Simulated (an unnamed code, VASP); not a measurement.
## GaN: VASP beside the unnamed code

```xyz
2
Lattice="3.1513 0.0000 0.0000 -1.5756 2.7291 0.0000 0.0000 0.0000 21.3400" Properties=species:S:1:pos:R:3 pbc="T T T"
Ga    0.0000    1.8194   13.6679
N     0.0000    0.0000   13.6986
```

Alike in both runs: task single point; functional HSE06; k mesh 6 × 6 × 1; occupations gaussian, width 0.04 eV; no spin polarisation.

|  | VASP | unnamed code |
| --- | --- | --- |
| version | VASP 6.6.1 | unnamed code |
| potentials or method | VASP PAW PBE potentials, release 64 (Ga_d, N) | scalar-relativistic, plane waves, PAW |
| plane-wave cutoff (eV) | 520 | 420 |
| valence electrons in the cell | 18 | 18 |

|  | VASP | unnamed code | unnamed code less VASP |
| --- | --- | --- | --- |
| gap on the k mesh at the Fermi level (eV) | 3.71 | 3.70 | -0.006 |
| least direct gap on the mesh (eV) | 3.85 | 3.83 | -0.020 |

The unnamed code's warnings: xc potential rough in thin density.

Run times:

- unnamed code: 16 s of wall time on 2 threads of an Intel Xeon 6975P-C (Granite Rapids), started by `dft run input.yaml --threads 2 --pin off --max-ram 5120MiB --backend cpu --events-out ev --progress --plain --runs-dir out`.

Each run was timed once on a shared host, so it is rough. A time includes anything else that the run computed. The unnamed code was a development build.
